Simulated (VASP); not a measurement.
Wanted: the native input for a VASP 6.6.1 run.

```yaml
Task: single point
Functional: r2SCAN
Potentials_or_basis: VASP PAW PBE potentials, release 64 (Ca_sv, Ti_sv, S)
Cutoff: 520 eV
k_mesh: 6 × 6 × 3
Occupations: fermi-dirac, width 0.15 eV
Spin: no spin polarisation
Hubbard_terms: Ti d U = 5.0 eV
Dipole_correction: no
Further_INCAR_settings: ALGO = Normal; EDIFF = 1e-06; NBANDS = 25
```

Crystal: CaTiS2.

```
Ca Ti S
1.0
     3.49632   -0.01445    0.02698
    -1.76067    3.20928   -0.04185
     0.04842   -0.05877    6.63364
Ca Ti S
1 1 2
Direct
  0.98778 0.99538 0.50094
  0.00298 0.01275 0.00264
  0.34007 0.67607 0.77808
  0.66866 0.33778 0.21723
```

These files were run (other wordings do the same):

POSCAR

```
CaTiS2
1.0
    3.4963200000     -0.0144500000      0.0269800000
   -1.7606700000      3.2092800000     -0.0418500000
    0.0484200000     -0.0587700000      6.6336400000
Ca Ti S
1 1 2
Direct
    0.9877800000      0.9953800000      0.5009400000
    0.0029800000      0.0127500000      0.0026400000
    0.3400700000      0.6760700000      0.7780800000
    0.6686600000      0.3377800000      0.2172300000
```

INCAR.step1

```
SYSTEM = CaTiS2
ALGO = Normal ; EDIFF = 1E-4
ENCUT = 520 ; GGA = PE
ISMEAR = -1 ; LASPH = .True.
LCHARG = .False. ; LDAU = .True.
LDAUJ = 0 0 0 ; LDAUL = -1 2 -1
LDAUTYPE = 2 ; LDAUU = 0 5 0
LMAXMIX = 4 ; LREAL = .False.
LWAVE = .True. ; NBANDS = 25
NELM = 150 ; PREC = Accurate
SIGMA = 0.15
```

INCAR.step2

```
SYSTEM = CaTiS2
ALGO = Normal ; EDIFF = 1E-6
ENCUT = 520 ; ISIF = 2
ISMEAR = -1 ; ISTART = 1
LASPH = .True. ; LCHARG = .False.
LDAU = .True. ; LDAUJ = 0 0 0
LDAUL = -1 2 -1 ; LDAUPRINT = 1
LDAUTYPE = 2 ; LDAUU = 0 5 0
LMAXMIX = 4 ; LMIXTAU = .True.
LREAL = .False. ; LWAVE = .False.
METAGGA = R2SCAN ; NBANDS = 25
NELM = 150 ; PREC = Accurate
SIGMA = 0.15
```

KPOINTS

```
k-points
0
Gamma
  6 6 3
  0 0 0
```

Potentials or basis: VASP PAW PBE potentials, release 64 (Ca_sv, Ti_sv, S).

Command:

```console
$ cat potpaw_PBE.64/Ca_sv/POTCAR potpaw_PBE.64/Ti_sv/POTCAR potpaw_PBE.64/S/POTCAR > POTCAR
$ cp INCAR.step1 INCAR
$ mpirun -np 1 vasp_std > vasp.out
$ cp INCAR.step2 INCAR
$ mpirun -np 1 vasp_std > vasp.out
```

Results of the run:

```
Pressure               : 7.0 GPa
Largest force          : 0.956 eV/Å
Band gap on the k mesh : 0.85 eV (least direct gap 1.26 eV)
```

Caveat: the stress differs along the axes, from 1 to 14 GPa; the PAW data sets were made with another functional, which shifts forces and pressure a little.

It took 4.8 min on 1 thread of AMD EPYC 9R45 96-Core Processor (Zen 5), with other jobs on the host, peak memory 0.24 GiB.
